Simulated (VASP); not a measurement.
Write the native input for VASP 6.6.1 that does the following.

- Task: single point
- Functional: LDA
- Potentials or basis: VASP PAW LDA potentials, release 64 (Ni_sv_GW, O)
- Cutoff: 700 eV
- k mesh: 12 × 12 × 6
- Occupations: gaussian, width 0.05 eV
- Spin: no spin polarisation
- Dipole correction: no
- Further INCAR settings: ALGO = Normal; EDIFF = 1e-06; NBANDS = 22

The structure of NiO2 lies in POSCAR:

```
NiO2
1.0
    2.7239885620      0.0000000000      0.0000000000
   -1.3619942810      2.3590432943      0.0000000000
    0.0000000000      0.0000000000      4.3267834318
Ni O
1 2
Direct
    0.0000000000      0.0000000000      0.5000000000
    0.6666666667      0.3333333333      0.7305104846
    0.3333333333      0.6666666667      0.2694895154
```

This cell differs from its parent crystal: atoms shifted along a free coordinate, c/a of the conventional cell at fixed volume 1.5884.

One way to write it, as run:

INCAR

```
SYSTEM = NiO2
PREC = Accurate
ENCUT = 700
EDIFF = 1E-6
ISMEAR = 0
SIGMA = 0.05
LREAL = .FALSE.
LASPH = .TRUE.
NELM = 120
ALGO = Normal
ISIF = 2
LWAVE = .FALSE.
LCHARG = .FALSE.
GGA = CA
NBANDS = 22
GGA_COMPAT = .FALSE.
```

KPOINTS

```
regular mesh
0
G
  12 12 6
  0 0 0
```

Potentials or basis: VASP PAW LDA potentials, release 64 (Ni_sv_GW, O).

Command:

```sh
$ cat potpaw_LDA.64/Ni_sv_GW/POTCAR potpaw_LDA.64/O/POTCAR > POTCAR
$ mpirun -np 1 vasp_std > vasp.out
```

Results of the run:

* Pressure: -4.3 GPa
* Largest force: 1.038 eV/Å
* Band gap on the k mesh: 0.72 eV (least direct gap 0.87 eV)

Caveat: the stress differs along the axes, from -13 to -0 GPa; the run has no spin polarisation; forces of over 1 eV/Å act on the atoms, so gaps and moduli don't describe the material at rest.

Wall time 36 s on 1 thread of Intel(R) Xeon(R) 6975P-C (Granite Rapids), on a shared host, peak memory 0.23 GiB.
